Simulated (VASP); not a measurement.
# Co3RuC (Pm-3m) in VASP: single point with r2SCAN

Aim: the single point of Co3RuC with r2SCAN.

Program: VASP 6.6.1. These are calculated values, not measurements. Logs are shortened: lines on timing, memory, paths and dates and some standing lists are left out, and cuts for length are marked.

## Step 1: The cell of the first run

The structure is cubic, space group Pm-3m (No. 221). The conventional cell has a = 3.685 Å, b = 3.685 Å, c = 3.685 Å, α = 90.00°, β = 90.00°, γ = 90.00°. Ru (site symmetry m-3m) has 12 Co at 2.61 Å and 8 C at 3.19 Å within 3.4 Å. Within 2.4 Å of Co (site symmetry 4/mmm) lie 2 C at 1.84 Å. Within 2.4 Å of C (site symmetry m-3m) lie 6 Co at 1.84 Å.

## Step 2: Single point, r2SCAN

POSCAR reads:

```
Co3RuC
1.0
    3.6852140000      0.0000000000      0.0000000000
    0.0000000000      3.6852140000      0.0000000000
    0.0000000000      0.0000000000      3.6852140000
Ru Co C
1 3 1
Direct
    0.0000000000      0.0000000000      0.0000000000
    0.0000000000      0.5000000000      0.5000000000
    0.5000000000      0.0000000000      0.5000000000
    0.5000000000      0.5000000000      0.0000000000
    0.5000000000      0.5000000000      0.5000000000
```

INCAR.step1 reads:

```
SYSTEM = Co3RuC
PREC = Accurate
ENCUT = 660
ISMEAR = -1
SIGMA = 0.0516
LREAL = .False.
LASPH = .True.
NELM = 120
NBANDS = 30
GGA = PE
ALGO = Normal
EDIFF = 1E-5
LWAVE = .True.
LCHARG = .False.
GGA_COMPAT = .False.
```

INCAR.step2 reads:

```
SYSTEM = Co3RuC
PREC = Accurate
ENCUT = 660
EDIFF = 1E-6
ISMEAR = -1
SIGMA = 0.0516
LREAL = .False.
LASPH = .True.
NELM = 120
ALGO = Normal
ISIF = 2
LWAVE = .False.
LCHARG = .False.
METAGGA = R2SCAN
LMIXTAU = .True.
NBANDS = 30
ISTART = 1
GGA_COMPAT = .False.
```

KPOINTS reads:

```
regular mesh
0
Gamma
  9 9 9
  0 0 0
```

Potentials or basis: VASP PAW PBE potentials, release 64 (Ru_pv, Co, C).

On the command line:

```console
> cat potpaw_PBE.64/Ru_pv/POTCAR potpaw_PBE.64/Co/POTCAR potpaw_PBE.64/C/POTCAR > POTCAR
> cp INCAR.step1 INCAR
> mpirun -np 1 vasp_std > vasp.out
> cp INCAR.step2 INCAR
> mpirun -np 1 vasp_std > vasp.out
```

OUTCAR:

```text
SYSTEM = Co3RuC
   PREC = Accurate
   ENCUT = 660
   EDIFF = 1E-6
   ISMEAR = -1
   LREAL = .False.
   LASPH = .True.
   NELM = 120
   ISIF = 2
   METAGGA = R2SCAN
   ISTART = 1

 ion  position               nearest neighbor table
   1  0.000  0.000  0.000-   2 2.61   3 2.61   4 2.61   2 2.61   3 2.61   2 2.61   4 2.61   2 2.61
                             3 2.61   4 2.61   3 2.61   4 2.61
   2  0.000  0.500  0.500-   5 1.84   5 1.84   4 2.61   1 2.61   1 2.61   4 2.61   1 2.61   3 2.61
                             1 2.61   3 2.61   4 2.61   3 2.61   4 2.61   3 2.61
   3  0.500  0.000  0.500-   5 1.84   5 1.84   4 2.61   1 2.61   1 2.61   4 2.61   2 2.61   4 2.61
                             2 2.61   4 2.61   1 2.61   2 2.61   1 2.61   2 2.61
   4  0.500  0.500  0.000-   5 1.84   5 1.84   3 2.61   1 2.61   2 2.61   3 2.61   2 2.61   1 2.61
                             3 2.61   3 2.61   1 2.61   2 2.61   2 2.61   1 2.61
   5  0.500  0.500  0.500-   2 1.84   3 1.84   4 1.84   4 1.84   3 1.84   2 1.84

  LATTYP: Found a simple cubic cell.
 ALAT       =     3.6852140000

  Lattice vectors:

 A1 = (   3.6852140000,   0.0000000000,   0.0000000000)
 A2 = (   0.0000000000,   3.6852140000,   0.0000000000)
 A3 = (   0.0000000000,   0.0000000000,   3.6852140000)

Analysis of symmetry for initial positions (statically):
=====================================================================
 Subroutine PRICEL returns:
 Original cell was already a primitive cell.

 Routine SETGRP: Setting up the symmetry group for a
 simple cubic supercell.

 Subroutine GETGRP returns: Found 48 space group operations
 (whereof 48 operations were pure point group operations)
 out of a pool of 48 trial point group operations.

The static configuration has the point symmetry O_h .

Analysis of symmetry for dynamics (positions and initial velocities):
=====================================================================
 Subroutine PRICEL returns:
 Original cell was already a primitive cell.

 Routine SETGRP: Setting up the symmetry group for a
 simple cubic supercell.

 Subroutine GETGRP returns: Found 48 space group operations
 (whereof 48 operations were pure point group operations)
 out of a pool of 48 trial point group operations.

The dynamic configuration has the point symmetry O_h .

 Subroutine INISYM returns: Found 48 space group operations
 (whereof 48 operations are pure point group operations),
 and found     1 'primitive' translations

----------------------------------------------------------------------------------------

                                     Primitive cell

  volume of cell :      50.0482

  direct lattice vectors                    reciprocal lattice vectors
     3.685214000  0.000000000  0.000000000     0.271354662  0.000000000  0.000000000
     0.000000000  3.685214000  0.000000000     0.000000000  0.271354662  0.000000000
     0.000000000  0.000000000  3.685214000     0.000000000  0.000000000  0.271354662

  length of vectors
     3.685214000  3.685214000  3.685214000     0.271354662  0.271354662  0.271354662

  position of ions in fractional coordinates (direct lattice)
     0.000000000  0.000000000  0.000000000
     0.000000000  0.500000000  0.500000000
     0.500000000  0.000000000  0.500000000
     0.500000000  0.500000000  0.000000000
     0.500000000  0.500000000  0.500000000

  ion indices of the primitive-cell ions
   primitive index   ion index
                 1           1
                 2           2
                 3           3
                 4           4
                 5           5

----------------------------------------------------------------------------------------

 KPOINTS: regular mesh

Automatic generation of k-mesh.
 Grid dimensions read from file:
 generate k-points for:    9    9    9

 Generating k-lattice:

  Cartesian coordinates                     Fractional coordinates (reciprocal lattice)
     0.030150518  0.000000000  0.000000000     0.111111111  0.000000000  0.000000000
     0.000000000  0.030150518  0.000000000     0.000000000  0.111111111  0.000000000
     0.000000000  0.000000000  0.030150518     0.000000000  0.000000000  0.111111111

  Length of vectors
     0.030150518  0.030150518  0.030150518

  Shift w.r.t. Gamma in fractional coordinates (k-lattice)
     0.000000000  0.000000000  0.000000000

 Subroutine IBZKPT returns following result:
 ===========================================

 Found     35 irreducible k-points:

 Following reciprocal coordinates:
            Coordinates               Weight
  0.000000  0.000000  0.000000      1.000000
  0.111111  0.000000  0.000000      6.000000
  0.222222  0.000000  0.000000      6.000000
  0.333333  0.000000  0.000000      6.000000
  0.444444  0.000000  0.000000      6.000000
  0.111111  0.111111  0.000000     12.000000
[... 16 lines left out ...]
  0.333333  0.333333  0.111111     24.000000
  0.444444  0.333333  0.111111     48.000000
 [... further k-points ...]
   k-points           NKPTS =     35   k-points in BZ     NKDIM =     35   number of bands    NBANDS=     30
   number of dos      NEDOS =    301   number of ions     NIONS =      5
   total plane-waves  NPLWV =  32768
   dimension x,y,z NGX =    32 NGY =   32 NGZ =   32
   dimension x,y,z NGXF=    64 NGYF=   64 NGZF=   64
   ions per type =               1   3   1
   NGX,Y,Z   is equivalent  to a cutoff of  14.44, 14.44, 14.44 a.u.
   NGXF,Y,Z  is equivalent  to a cutoff of  28.87, 28.87, 28.87 a.u.
 SYSTEM =  Co3RuC
   PREC   = accura    normal or accurate (medium, high low for compatibility)
   ISTART =      1    job   : 0-new  1-cont  2-samecut
   ICHARG =      0    charge: 1-file 2-atom 10-const
   ISPIN  =      1    spin polarized calculation?
   LNONCOLLINEAR =      F non collinear calculations
   LSORBIT =      F    spin-orbit coupling
   LASPH  =      T    aspherical Exc in radial PAW
   ENCUT  =  660.0 eV  48.51 Ry    6.96 a.u.   7.72  7.72  7.72*2*pi/ulx,y,z
   NELM   =    120;   NELMIN=  2; NELMDL=  0     # of ELM steps
   EDIFF  = 0.1E-05   stopping-criterion for ELM
   LREAL  =      F    real-space projection
   EDIFFG = 0.1E-04   stopping-criterion for IOM
   NSW    =      0    number of steps for IOM
   IBRION =     -1    ionic relax: 0-MD 1-quasi-New 2-CG
   NFREE  =      0    steps in history (QN), initial steepest desc. (CG)
   ISIF   =      2    stress and relaxation
   ISYM   =      2    0-nonsym 1-usesym 2-fastsym
   POTIM  = 0.5000    time-step for ionic-motion
   TEBEG  =    0.0;   TEEND  =   0.0 temperature during run
   PSTRESS=    0.0 pullay stress
   NELECT =      45.0000    total number of electrons
   NUPDOWN=      -1.0000    fix difference up-down
   EMIN   =  10.00;   EMAX   =-10.00  energy-range for DOS
   EFERMI =   0.00;   METHOD = LEGACY
   ISMEAR =    -1;   SIGMA  =   0.05  broadening in eV -4-tet -1-fermi 0-gaus
   EFERMI_NEDOS =   21; number of points for ismear=-14 and -15
   IALGO  =     38    algorithm
   IMIX   =      4    mixing-type and parameters
     AMIX     =   0.40;   BMIX     =  1.00
     AMIX_MAG =   1.60;   BMIX_MAG =  1.00
  volume/ion in A,a.u.               =      10.01        67.55
  Fermi-wavevector in a.u.,A,eV,Ry     =   1.580094  2.985945 33.969631  2.496697
  Thomas-Fermi vector in A             =   2.680374
   LORBIT       =      0    0 simple, 1 ext, 2 COOP (PROOUT), +10 PAW based schemes
   METAGGA = R2SCAN    functional components
   LHFCALC =     F    Hartree Fock is set to
   AEXX    =    0.0000 exact exchange contribution
   IVDW    =     0    specifies the selected vdW correction
   LEPSILON=     F    determine dielectric tensor
   LRPA    =     F    only Hartree local field effects (RPA)
 non-spin polarized calculation
  energy-cutoff  :      660.00
  volume of cell :       50.05
 maximum number of plane-waves:      1943
 NGX is ok and might be reduce to    32

 number of electron      45.0000016 magnetization

 Free energy of the ion-electron system (eV)
  ---------------------------------------------------
  ext. energy  EPLUGINS =         0.00000000
  ---------------------------------------------------
  free energy    TOTEN  =       -72.13011909 eV

  energy without entropy =      -72.06047570  energy(sigma->0) =      -72.09529740

 E-fermi :  11.2393     XC(G=0): -14.9507

 val. band max:       11.2296910470   @ k =   0.2222   0.1111   0.1111
 cond. band min:      11.2411336107   @ k =   0.4444   0.4444   0.4444
 fundamental gap:      0.0114425637
 Fermi energy:        11.2393027195

 k-point     1 :       0.0000    0.0000    0.0000
  band No.  band energies     occupation
      1     -32.5548      2.00000
      2     -32.5548      2.00000
      3     -32.5548      2.00000
      4      -3.9397      2.00000
      5       4.4370      2.00000
      6       5.9499      2.00000
[... 22 lines left out ...]
     29      18.7324      0.00000
     30      18.7324      0.00000

 k-point     2 :       0.1111    0.0000    0.0000
  band No.  band energies     occupation
      1     -32.5577      2.00000
      2     -32.5549      2.00000
      3     -32.5549      2.00000
      4      -3.8473      2.00000
      5       4.5027      2.00000
      6       5.9829      2.00000
[... 22 lines left out ...]
     29      18.1747      0.00000
     30      18.8839      0.00000

 k-point     3 :       0.2222    0.0000    0.0000
  band No.  band energies     occupation
      1     -32.5649      2.00000
      2     -32.5551      2.00000
      3     -32.5551      2.00000
      4      -3.5952      2.00000
      5       4.4769      2.00000
      6       5.9253      2.00000
[... 22 lines left out ...]
     29      17.3149      0.00000
     30      19.1386      0.00000

 k-point     4 :       0.3333    0.0000    0.0000
  band No.  band energies     occupation
      1     -32.5731      2.00000
      2     -32.5553      2.00000
      3     -32.5553      2.00000
      4      -3.2672      2.00000
      5       3.9288      2.00000
      6       5.9355      2.00000
[... 616 lines left out ...]
     29      17.3802      0.00000
     30      17.8116      0.00000

 k-point    23 :       0.3333    0.3333    0.1111
  band No.  band energies     occupation
      1     -32.5716      2.00000
      2     -32.5699      2.00000
      3     -32.5577      2.00000
      4      -2.5374      2.00000
      5       4.0402      2.00000
      6       4.1073      2.00000
[... 22 lines left out ...]
     29      17.7387      0.00000
     30      17.9330      0.00000

 k-point    24 :       0.4444    0.3333    0.1111
  band No.  band energies     occupation
      1     -32.5752      2.00000
      2     -32.5701      2.00000
      3     -32.5577      2.00000
      4      -2.2996      2.00000
      5       3.5482      2.00000
      6       4.0537      2.00000
[... 22 lines left out ...]
     29      17.8110      0.00000
     30      17.9647      0.00000

 [... further k-points ...]

------------------------ aborting loop because EDIFF is reached ----------------------------------------

  FORCE on cell =-STRESS in cart. coord.  units (eV):
  Direction    XX          YY          ZZ          XY          YZ          ZX
  --------------------------------------------------------------------------------------
  -------------------------------------------------------------------------------------
  Total        2.3023380      2.3023380      2.3023380      0.0000000      0.0000000      0.0000000
  in kB       73.7040787     73.7040787     73.7040787      0.0000000      0.0000000      0.0000000
  external PRESSURE =      73.7040787 kB  Pullay stress =       0.0000000 kB

 VOLUME and BASIS-vectors are now :
 -----------------------------------------------------------------------------
  energy-cutoff  :      660.00
  volume of cell :       50.05
      direct lattice vectors                 reciprocal lattice vectors
     3.685214000  0.000000000  0.000000000     0.271354662  0.000000000  0.000000000
     0.000000000  3.685214000  0.000000000     0.000000000  0.271354662  0.000000000
     0.000000000  0.000000000  3.685214000     0.000000000  0.000000000  0.271354662

 POSITION                                       TOTAL-FORCE (eV/Angst)
 -----------------------------------------------------------------------------------
      0.00000      0.00000      0.00000         0.000000      0.000000      0.000000
      0.00000      1.84261      1.84261         0.000000      0.000000      0.000000
      1.84261      0.00000      1.84261         0.000000      0.000000      0.000000
      1.84261      1.84261      0.00000         0.000000      0.000000      0.000000
      1.84261      1.84261      1.84261         0.000000      0.000000      0.000000
 -----------------------------------------------------------------------------------
    total drift:                                0.000000     -0.000000     -0.000000

  FREE ENERGIE OF THE ION-ELECTRON SYSTEM (eV)
  ---------------------------------------------------
  free  energy   TOTEN  =       -72.1301190871 eV

  energy  without entropy=      -72.0604757047  energy(sigma->0) =      -72.09529740
```

Run time: 3.2 min. Hardware: 1 thread of Intel Xeon 8481C, shared host; peak memory 0.23 GiB.

Results:

```
Free energy            : -72.1301 eV
Pressure               : 7.4 GPa
Band gap on the k mesh : zero (an odd number of electrons rules out a gap without spin polarisation)
```

Levels at points of the mesh, in eV from the Fermi level:
```csv
k point,band 21,band 22,band 23,band 24,band 25,band 26
"(0.00, 0.00, 0.00)",-0.26,-0.18,0.46,0.46,1.31,1.31
```

Caveat: the cell stands under pressure; the PAW data sets were made with another functional, which shifts forces and pressure a little; the run has no spin polarisation. Spin polarisation is off, so any magnetic state and its effect on volume and gap are missing.
